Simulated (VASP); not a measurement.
C: single point with PBE

Crystal: C.

```xyz
10
Lattice="2.7147 0.0000 0.0000 0.0000 2.7147 0.0000 0.0000 0.0000 6.5140" Properties=species:S:1:pos:R:3 pbc="T T T"
C     1.3574    1.3574    0.0000
C     1.3574    1.3574    3.2570
C     0.3861    2.0234    4.1675
C     2.3286    0.6913    4.1675
C     2.0234    2.3286    2.3464
C     0.6913    0.3861    2.3464
C     0.3861    0.6913    0.9105
C     2.3286    2.0234    0.9105
C     2.0234    0.3861    5.6034
C     0.6913    2.3286    5.6034
```

The cell was generated, and may not be a known phase.

| Quantity | Value |
| --- | --- |
| Program | VASP 6.6.1 |
| Task | single point |
| Functional | PBE |
| Potentials or basis | VASP PAW PBE potentials, release 64 (C) |
| Cutoff | 600 eV |
| k mesh | 6 × 6 × 4 |
| Occupations | gaussian, width 0.1 eV |
| Spin | no spin polarisation |
| Dipole correction | no |
| Further INCAR settings | ALGO = Normal; EDIFF = 1e-06; NBANDS = 31 |

```json
{
 "Pressure": "95.8 GPa",
 "Largest force": "4.430 eV/Å",
 "Band gap on the k mesh": "2.03 eV"
}
```

Forces on the atoms (eV/Å):
```
C    0.000  0.000  0.000
C    0.000  0.000  0.000
C    1.532 -2.016  3.635
C   -1.532  2.016  3.635
C   -2.016 -1.532 -3.635
C    2.016  1.532 -3.635
C    1.532  2.016  3.635
C   -1.532 -2.016  3.635
C   -2.016  1.532 -3.635
C    2.016 -1.532 -3.635
```

Stress tensor (GPa, compression positive):
```
 57.86   0.00   0.00
  0.00  57.86   0.00
  0.00   0.00 171.79
```

Levels at points of the mesh, in eV from the valence-band top:
```
           k point  band 17  band 18  band 19  band 20  band 21  band 22  band 23  band 24
(0.00, 0.00, 0.00)    -4.10    -2.95    -1.65    -1.27     2.53     2.53     5.69     5.69
(0.50, 0.00, 0.00)    -3.25    -2.26    -1.16     0.00     2.03     2.98     3.51     4.51
(0.50, 0.50, 0.00)    -5.68    -3.85    -3.85    -2.70     8.55     8.55     8.92     8.95
(0.00, 0.00, 0.50)    -3.95    -3.95    -2.60    -2.60     2.24     2.24     5.82     5.82
(0.50, 0.00, 0.50)    -3.41    -3.41    -1.07    -1.07     2.30     2.30     4.44     4.44
(0.50, 0.50, 0.50)    -2.51    -2.51    -1.90    -1.90     6.49     6.49     6.54     6.54
```

Wall time 35 s on 1 thread of Intel Xeon 8481C, with other jobs on the host, peak memory 0.18 GiB.

Caveat: the stress differs along the axes, from 58 to 172 GPa; forces of over 1 eV/Å act on the atoms, so gaps and moduli don't describe the material at rest. A k mesh can miss the band edges.
